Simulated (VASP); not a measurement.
B3C2:

```xyz
5
Lattice="2.9225 0.0000 0.0000 -1.4612 2.5309 0.0000 0.0000 0.0000 6.4318" Properties=species:S:1:pos:R:3 pbc="T T T"
B     1.4612    0.8436    4.1646
B     1.4612    0.8436    2.2672
B     1.4612    0.8436    0.0000
C     0.0000    1.6873    5.8251
C     0.0000    1.6873    0.6067
```

The cell was generated, and may not be a known phase.

| Quantity | Value |
| --- | --- |
| Program | VASP 6.6.1 |
| Task | relaxation of cell and atoms |
| Functional | PBE |
| Potentials or basis | VASP PAW PBE potentials, release 64 (B_h, C_h) |
| Cutoff | 1300 eV |
| k mesh | 6 × 6 × 4 |
| Occupations | gaussian, width 0.1 eV |
| Spin | no spin polarisation |

At the start: pressure 0.4 GPa; volume 9.51 Å³/atom.

Question: Where does the relaxation end?

Answer: Over 41 steps the energy falls by 1908.2 meV/atom and the volume is 8.98 Å³/atom (-5.7 %); space group P-6m2 (No. 187, to 0.1 Å) before and after.

The path:
| step | energy change (eV) | largest force (eV/Å) | pressure (GPa) | volume (Å³) |
| --- | --- | --- | --- | --- |
| 1 | 0.0000 | 12.7671 | 0.35 | 47.57 |
| 3 | -1.9321 | 1.6883 | -47.08 | 47.30 |
| 5 | -6.3439 | 2.2066 | 12.06 | 31.93 |
| 7 | -8.3907 | 1.2835 | 25.02 | 30.54 |
| 9 | -8.6600 | 0.2894 | 0.46 | 33.44 |
| 11 | -8.7273 | 0.5989 | 0.03 | 33.94 |
| 13 | -8.9428 | 0.2994 | 14.30 | 34.79 |
| 15 | -8.9734 | 0.5116 | 18.12 | 34.97 |
| 17 | -8.9813 | 0.9815 | 20.11 | 35.12 |
| 19 | -8.9955 | 1.4145 | 21.17 | 35.41 |
| 21 | -9.0401 | 1.2789 | 19.80 | 35.63 |
| 23 | -9.2071 | 0.7412 | 14.02 | 36.61 |
| 25 | -9.4147 | 0.5982 | -3.33 | 40.65 |
| 27 | -9.4227 | 0.4373 | -0.72 | 39.90 |
| 29 | -9.4380 | 0.3111 | 0.02 | 40.04 |
| 31 | -9.4582 | 0.5677 | 3.69 | 40.68 |
| 33 | -9.4762 | 0.5420 | 2.21 | 41.33 |
| 35 | -9.5015 | 0.4530 | -3.07 | 44.29 |
| 37 | -9.5345 | 0.1802 | -1.44 | 44.96 |
| 39 | -9.5400 | 0.0572 | 0.10 | 44.82 |
| 41 | -9.5409 | 0.0154 | 0.08 | 44.88 |

Final structure:
```
CELL_PARAMETERS angstrom
2.72823 0.00000 0.00000
-1.36411 2.36272 0.00000
0.00000 0.00000 6.96195
ATOMIC_POSITIONS crystal
B 0.66667 0.33333 0.76344
B 0.66667 0.33333 0.23656
B 0.66667 0.33333 0.00000
C 0.33333 0.66667 0.76543
C 0.33333 0.66667 0.23457
```

Caveat: the k points lie up to 0.44 Å⁻¹ apart in the final cell, too coarse for converged energies and pressures of a metal; this functional lacks dispersion, which binds layers or chains, so the pressure and a relaxed spacing across them are unreliable; an odd number of electrons without spin polarisation forces a metal; a magnetic or distorted state may lie lower.

The PBE cell relaxation behind this (5 atoms in its input) took 17 min of wall time on one MPI rank of AMD EPYC 7R13 (Zen 3). Command: `mpirun -np 1 vasp_std > vasp.out`. The host was shared with other jobs, which can slow a run.
